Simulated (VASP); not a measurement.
# CoPtO2 (R-3m) in VASP: single point with PBE

Aim: the single point of CoPtO2 with PBE.

Program: VASP 6.6.1. These are calculated values, not measurements. Logs are shortened: lines on timing, memory, paths and dates and some standing lists are left out, and cuts for length are marked.

## 1. The cell of the first run

It takes space group R-3m (No. 166, trigonal). The conventional cell has a = 2.820 Å, b = 2.820 Å, c = 17.808 Å, α = 90.00°, β = 90.00°, γ = 120.00°. Co (site symmetry -3m) has 6 O at 1.89 Å within 2.5 Å. Within 2.6 Å of Pt (site symmetry -3m) lie 2 O at 2.00 Å. O (site symmetry 3m) has 3 Co at 1.89 Å and 1 Pt at 2.00 Å and 3 O at 2.53 Å within 2.6 Å.

## 2. Single point, PBE

Input file INCAR:

```
PREC = Accurate
ENCUT = 520
EDIFF = 1E-6
ISMEAR = 0
SIGMA = 0.03
LREAL = False
LASPH = True
NELM = 60
ALGO = Normal
ISIF = 2
LWAVE = False
LCHARG = True
GGA = PE
LELF = True
LVHAR = True
NBANDS = 24
```

Input file KPOINTS:

```
Automatic mesh
0
Gamma
  14 14 14
```

Input file POSCAR:

```
CoPtO2
1.0
    1.4100000000      0.8140638796      5.9360000000
   -1.4100000000      0.8140638796      5.9360000000
    0.0000000000     -1.6281277591      5.9360000000
Co Pt O
1 1 2
Direct
    0.5000000000      0.5000000000      0.5000000000
    0.0000000000      0.0000000000      0.0000000000
    0.8877559700      0.8877559700      0.8877559700
    0.1122440300      0.1122440300      0.1122440300
```

Potentials or basis: VASP PAW PBE potentials, release 64 (Co, Pt, O).

The run is started by

```
> cat potpaw_PBE.64/Co/POTCAR potpaw_PBE.64/Pt/POTCAR potpaw_PBE.64/O/POTCAR > POTCAR
> mpirun -np 1 vasp_std > vasp.out
```

OUTCAR:

```text
PREC = Accurate
   ENCUT = 520
   EDIFF = 1E-6
   ISMEAR = 0
   LREAL = False
   LASPH = True
   NELM = 60
   ISIF = 2
   GGA = PE

 ion  position               nearest neighbor table
   1  0.500  0.500  0.500-   4 1.89   4 1.89   3 1.89   3 1.89   4 1.89   3 1.89
   2  0.000  0.000  0.000-   3 2.00   4 2.00
   3  0.888  0.888  0.888-   1 1.89   1 1.89   1 1.89   2 2.00
   4  0.112  0.112  0.112-   1 1.89   1 1.89   1 1.89   2 2.00

  LATTYP: Found a trigonal (rhomboedric) cell.
 ALAT       =     6.1552332206
 COS(alpha) =     0.8950507848

  Lattice vectors:

 A1 = (   1.4100000000,   0.8140638796,   5.9360000000)
 A2 = (  -1.4100000000,   0.8140638796,   5.9360000000)
 A3 = (   0.0000000000,  -1.6281277591,   5.9360000000)

Analysis of symmetry for initial positions (statically):
=====================================================================
 Subroutine PRICEL returns:
 Original cell was already a primitive cell.

 Routine SETGRP: Setting up the symmetry group for a
 trigonal (rhombohedral) supercell.

 Subroutine GETGRP returns: Found 12 space group operations
 (whereof 12 operations were pure point group operations)
 out of a pool of 12 trial point group operations.

The static configuration has the point symmetry D_3d.

Analysis of symmetry for dynamics (positions and initial velocities):
=====================================================================
 Subroutine PRICEL returns:
 Original cell was already a primitive cell.

 Routine SETGRP: Setting up the symmetry group for a
 trigonal (rhombohedral) supercell.

 Subroutine GETGRP returns: Found 12 space group operations
 (whereof 12 operations were pure point group operations)
 out of a pool of 12 trial point group operations.

The dynamic configuration has the point symmetry D_3d.

 Subroutine INISYM returns: Found 12 space group operations
 (whereof 12 operations are pure point group operations),
 and found     1 'primitive' translations

----------------------------------------------------------------------------------------

                                     Primitive cell

  volume of cell :      40.8811

  direct lattice vectors                    reciprocal lattice vectors
     1.410000000  0.814063880  5.936000000     0.354609929  0.204734138  0.056154537
    -1.410000000  0.814063880  5.936000000    -0.354609929  0.204734138  0.056154537
     0.000000000 -1.628127759  5.936000000     0.000000000 -0.409468276  0.056154537

  length of vectors
     6.155233221  6.155233221  6.155233221     0.413300860  0.413300860  0.413300860

  position of ions in fractional coordinates (direct lattice)
     0.500000000  0.500000000  0.500000000
     0.000000000  0.000000000  0.000000000
     0.887755970  0.887755970  0.887755970
     0.112244030  0.112244030  0.112244030

  ion indices of the primitive-cell ions
   primitive index   ion index
                 1           1
                 2           2
                 3           3
                 4           4

----------------------------------------------------------------------------------------

 KPOINTS: Automatic mesh

Automatic generation of k-mesh.
 Grid dimensions read from file:
 generate k-points for:   14   14   14

 Generating k-lattice:

  Cartesian coordinates                     Fractional coordinates (reciprocal lattice)
     0.025329281  0.014623867  0.004011038     0.071428571  0.000000000 -0.000000000
    -0.025329281  0.014623867  0.004011038     0.000000000  0.071428571 -0.000000000
     0.000000000 -0.029247734  0.004011038     0.000000000  0.000000000  0.071428571

  Length of vectors
     0.029521490  0.029521490  0.029521490

  Shift w.r.t. Gamma in fractional coordinates (k-lattice)
     0.000000000  0.000000000  0.000000000

 Subroutine IBZKPT returns following result:
 ===========================================

 Found    288 irreducible k-points:

 Following reciprocal coordinates:
            Coordinates               Weight
  0.000000  0.000000  0.000000      1.000000
  0.071429  0.000000  0.000000      6.000000
  0.142857  0.000000  0.000000      6.000000
  0.214286  0.000000 -0.000000      6.000000
  0.285714  0.000000  0.000000      6.000000
  0.357143  0.000000  0.000000      6.000000
[... 16 lines left out ...]
  0.214286  0.142857  0.000000     12.000000
  0.285714  0.142857  0.000000     12.000000
 [... further k-points ...]
   k-points           NKPTS =    288   k-points in BZ     NKDIM =    288   number of bands    NBANDS=     24
   number of dos      NEDOS =    301   number of ions     NIONS =      4
   total plane-waves  NPLWV = 110592
   dimension x,y,z NGX =    48 NGY =   48 NGZ =   48
   dimension x,y,z NGXF=    96 NGYF=   96 NGZF=   96
   ions per type =               1   1   2
   NGX,Y,Z   is equivalent  to a cutoff of  12.96, 12.96, 12.96 a.u.
   NGXF,Y,Z  is equivalent  to a cutoff of  25.93, 25.93, 25.93 a.u.
 SYSTEM =  unknown system
   PREC   = accura    normal or accurate (medium, high low for compatibility)
   ISTART =      0    job   : 0-new  1-cont  2-samecut
   ICHARG =      2    charge: 1-file 2-atom 10-const
   ISPIN  =      1    spin polarized calculation?
   LNONCOLLINEAR =      F non collinear calculations
   LSORBIT =      F    spin-orbit coupling
   LASPH  =      T    aspherical Exc in radial PAW
   ENCUT  =  520.0 eV  38.22 Ry    6.18 a.u.  11.44 11.44 11.44*2*pi/ulx,y,z
   NELM   =     60;   NELMIN=  2; NELMDL= -5     # of ELM steps
   EDIFF  = 0.1E-05   stopping-criterion for ELM
   LREAL  =      F    real-space projection
[... 7 lines left out ...]
   TEBEG  =    0.0;   TEEND  =   0.0 temperature during run
   PSTRESS=    0.0 pullay stress
   NELECT =      31.0000    total number of electrons
   NUPDOWN=      -1.0000    fix difference up-down
   EMIN   =  10.00;   EMAX   =-10.00  energy-range for DOS
   EFERMI =   0.00;   METHOD = LEGACY
   ISMEAR =     0;   SIGMA  =   0.03  broadening in eV -4-tet -1-fermi 0-gaus
   EFERMI_NEDOS =   21; number of points for ismear=-14 and -15
   IALGO  =     38    algorithm
   IMIX   =      4    mixing-type and parameters
     AMIX     =   0.40;   BMIX     =  1.00
     AMIX_MAG =   1.60;   BMIX_MAG =  1.00
  volume/ion in A,a.u.               =      10.22        68.97
  Fermi-wavevector in a.u.,A,eV,Ry     =   1.492867  2.821110 30.322654  2.228652
  Thomas-Fermi vector in A             =   2.605340
   LORBIT       =      0    0 simple, 1 ext, 2 COOP (PROOUT), +10 PAW based schemes
   GGA     = PE    functional components
   LHFCALC =     F    Hartree Fock is set to
   AEXX    =    0.0000 exact exchange contribution
   IVDW    =     0    specifies the selected vdW correction
   LEPSILON=     F    determine dielectric tensor
   LRPA    =     F    only Hartree local field effects (RPA)
 non-spin polarized calculation
 Gauss-broadening in eV      SIGMA  =   0.03
  energy-cutoff  :      520.00
  volume of cell :       40.88
 maximum number of plane-waves:      1118
 NGX is ok and might be reduce to    48
   NGX = 23   NGY = 23   NGZ = 23

 number of electron      30.9999999 magnetization

 Free energy of the ion-electron system (eV)
  ---------------------------------------------------
  ext. energy  EPLUGINS =         0.00000000
  ---------------------------------------------------
  free energy    TOTEN  =       -26.42466790 eV

  energy without entropy =      -26.42427983  energy(sigma->0) =      -26.42447386

 E-fermi :   8.9803     XC(G=0): -12.7069

 val. band max:        8.9761207948   @ k =  -0.2143  -0.2857   0.1429
 cond. band min:       8.9908393028   @ k =   0.5000   0.5000  -0.0000
 fundamental gap:      0.0147185080
 Fermi energy:         8.9802813605

 k-point     1 :       0.0000    0.0000    0.0000
  band No.  band energies     occupation
      1     -12.8313      2.00000
      2     -10.9185      2.00000
      3      -0.8925      2.00000
      4       1.6840      2.00000
      5       2.2717      2.00000
      6       2.2717      2.00000
[... 16 lines left out ...]
     23      24.4469      0.00000
     24      26.2635      0.00000

 k-point     2 :       0.0714    0.0000    0.0000
  band No.  band energies     occupation
      1     -12.7715      2.00000
      2     -10.9129      2.00000
      3      -0.8144      2.00000
      4       1.8308      2.00000
      5       2.0883      2.00000
      6       2.3002      2.00000
[... 16 lines left out ...]
     23      24.5831      0.00000
     24      25.5952      0.00000

 k-point     3 :       0.1429    0.0000    0.0000
  band No.  band energies     occupation
      1     -12.5989      2.00000
      2     -10.8987      2.00000
      3      -0.5972      2.00000
      4       1.7053      2.00000
      5       2.2260      2.00000
      6       2.3806      2.00000
[... 16 lines left out ...]
     23      24.2963      0.00000
     24      24.5538      0.00000

 k-point     4 :       0.2143    0.0000   -0.0000
  band No.  band energies     occupation
      1     -12.3349      2.00000
      2     -10.8827      2.00000
      3      -0.2858      2.00000
      4       1.3265      2.00000
      5       2.4974      2.00000
      6       2.5864      2.00000
[... 16 lines left out ...]
     23      23.1371      0.00000
     24      23.3594      0.00000

 k-point     5 :       0.2857    0.0000    0.0000
  band No.  band energies     occupation
      1     -12.0156      2.00000
      2     -10.8760      2.00000
      3       0.0519      2.00000
      4       1.0246      2.00000
      5       2.3180      2.00000
      6       2.6294      2.00000
[... 451 lines left out ...]
 k-point    22 :       0.1429    0.1429    0.0000
  band No.  band energies     occupation
      1     -12.5870      2.00000
      2     -10.9182      2.00000
      3      -0.5444      2.00000
      4       1.7046      2.00000
      5       2.2480      2.00000
      6       2.3748      2.00000
[... 16 lines left out ...]
     23      24.2353      0.00000
     24      24.5469      0.00000

 k-point    23 :       0.2143    0.1429    0.0000
  band No.  band energies     occupation
      1     -12.4199      2.00000
      2     -10.9143      2.00000
      3      -0.3347      2.00000
      4       1.4804      2.00000
      5       2.3976      2.00000
      6       2.5712      2.00000
[... 16 lines left out ...]
     23      23.5074      0.00000
     24      24.0172      0.00000

 k-point    24 :       0.2857    0.1429    0.0000
  band No.  band energies     occupation
      1     -12.1688      2.00000
      2     -10.9074      2.00000
      3      -0.0537      2.00000
      4       1.2669      2.00000
      5       2.3516      2.00000
      6       2.7505      2.00000
[... 16 lines left out ...]
     23      22.7418      0.00000
     24      23.2941      0.00000

 [... further k-points ...]
[... 5 lines left out ...]
  --------------------------------------------------------------------------------------
  -------------------------------------------------------------------------------------
  Total        1.8598259      1.8598259      1.9625089      0.0000000      0.0000000      0.0000000
  in kB       72.8886898     72.8886898     76.9129505      0.0000000      0.0000000      0.0000000
  external PRESSURE =      74.2301100 kB  Pullay stress =       0.0000000 kB

 VOLUME and BASIS-vectors are now :
 -----------------------------------------------------------------------------
  energy-cutoff  :      520.00
  volume of cell :       40.88
      direct lattice vectors                 reciprocal lattice vectors
     1.410000000  0.814063880  5.936000000     0.354609929  0.204734138  0.056154537
    -1.410000000  0.814063880  5.936000000    -0.354609929  0.204734138  0.056154537
     0.000000000 -1.628127759  5.936000000     0.000000000 -0.409468276  0.056154537

 POSITION                                       TOTAL-FORCE (eV/Angst)
 -----------------------------------------------------------------------------------
      0.00000      0.00000      8.90400         0.000000     -0.000000      0.000000
      0.00000      0.00000      0.00000         0.000000     -0.000000     -0.000000
      0.00000      0.00000     15.80916         0.000000      0.000000      0.097659
      0.00000      0.00000      1.99884         0.000000     -0.000000     -0.097659
 -----------------------------------------------------------------------------------
    total drift:                                0.000000      0.000000     -0.000000

  FREE ENERGIE OF THE ION-ELECTRON SYSTEM (eV)
  ---------------------------------------------------
  free  energy   TOTEN  =       -26.4246679006 eV

  energy  without entropy=      -26.4242798258  energy(sigma->0) =      -26.42447386
```

Run time: 29 min. Hardware: 1 thread of Intel Xeon 8259CL, shared host; peak memory 0.55 GiB.

Results:

```
Free energy            : -26.4247 eV
Pressure               : 7.4 GPa
Largest force          : 0.098 eV/Å
Band gap on the k mesh : zero (an odd number of electrons rules out a gap without spin polarisation)
```

Forces in eV/Å, atoms in the order of the input:
```
Co   0.000  0.000  0.000
Pt   0.000  0.000  0.000
O    0.000  0.000  0.098
O    0.000  0.000 -0.098
```

Stress tensor (GPa, compression positive):
```
7.29 0.00 0.00
0.00 7.29 0.00
0.00 0.00 7.69
```

Caveat: the cell stands under pressure; spin-orbit coupling is left out, which moves the levels of the heavy elements; an odd number of electrons without spin polarisation forces a metal; a magnetic or distorted state may lie lower; the run has no spin polarisation; semilocal functionals often make such compounds metallic where correlation or magnetic order opens a gap, which also shifts bond lengths.
